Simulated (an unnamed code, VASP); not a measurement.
# NaHF2: VASP beside the unnamed code

Contents of POSCAR:

```
NaHF2
1.0
    1.6420229563      0.9480223958      4.7548424663
   -1.6420229563      0.9480223958      4.7548424663
    0.0000000000     -1.8960447916      4.7548424663
Na H F
1 1 2
Direct
    0.0000000000      0.0000000000      0.0000000000
    0.5000000000      0.5000000000      0.5000000000
    0.4100000000      0.4100000000      0.4100000000
    0.5900000000      0.5900000000      0.5900000000
```

File INCAR.step1:

```
PREC = Accurate ; ENCUT = 520
ISMEAR = 0 ; SIGMA = 0.05
LREAL = F ; LASPH = T
NELM = 80 ; NBANDS = 19
GGA = PE ; ALGO = Normal
EDIFF = 1E-4 ; LWAVE = T
LCHARG = F
```

The input INCAR.step2:

```
PREC = Accurate ; ENCUT = 520
EDIFF = 1E-6 ; ISMEAR = 0
SIGMA = 0.05 ; LREAL = F
LASPH = T ; NELM = 80
ALGO = Normal ; ISIF = 2
LWAVE = F ; LCHARG = T
METAGGA = R2SCAN ; LMIXTAU = T
LELF = T ; LVHAR = T
NBANDS = 19 ; ISTART = 1
```

KPOINTS

```
regular mesh
0
Gamma
  12 12 12
```

Input for the unnamed code:

```yaml
crystal:
  lattice:
    - [1.6420229563, 0.9480223958, 4.7548424663]
    - [-1.6420229563, 0.9480223958, 4.7548424663]
    - [0.0, -1.8960447916, 4.7548424663]
  atoms:
    - { symbol: Na, position: [0.0, 0.0, 0.0] }
    - { symbol: H, position: [0.5, 0.5, 0.5] }
    - { symbol: F, position: [0.41, 0.41, 0.41] }
    - { symbol: F, position: [0.59, 0.59, 0.59] }
basis:
  ecutwfc: 500
kpoints:
  mp_grid: { grid: [12, 12, 12] }
hamiltonian:
  xc: r2scan
scf:
  occupations: { method: gaussian, width: 0.05 }
output:
  forces: true
  stress: true
  eigenvalues: true
```

Change from the starting cell: strain -0.050 along x and y, +0.025 along z, atoms carried along.

Alike in both runs: task single point; functional r2SCAN; k mesh 12 × 12 × 12; occupations gaussian, width 0.05 eV; no spin polarisation.

|  | VASP | unnamed code |
| --- | --- | --- |
| version | VASP 6.6.1 | unnamed code |
| potentials or method | VASP PAW PBE potentials, release 64 (Na_pv, H, F) | scalar-relativistic, plane waves, PAW |
| plane-wave cutoff (eV) | 520 | 500 |
| valence electrons in the cell | 22 | 24 |

```tsv
	VASP	unnamed code	unnamed code less VASP
gap on the k mesh at the Fermi level (eV)	7.42	7.43	+0.009
least direct gap on the mesh (eV)	7.66	7.67	+0.008
pressure (GPa)	-3.9	-3.5	+0.40
traceless stress, the component that is largest in VASP (GPa)	-16.68	-17.09	-0.404
rms of the force components (eV/Å)	1.212	1.234	+0.0221
```

VASP's potentials were made for PBE, not for r2SCAN. Atom by atom the forces differ by 0.022 eV/Å (rms over components). VASP's potentials hold 22 valence electrons a cell and the unnamed code's 24, so a difference there can come from the potentials and not from the codes.

Cost of the runs:

- unnamed code: 16 s of wall time on 1 thread of an Arm Neoverse V1, started by `dft run input.yaml --threads 1 --pin off --max-ram 2560MiB --backend cpu --events-out ev --progress --plain --runs-dir out`.

Each time is that of a single run on a shared host, so it is rough. A time includes anything else that the run computed. The unnamed code was a development build. These times show the scale of the cost.
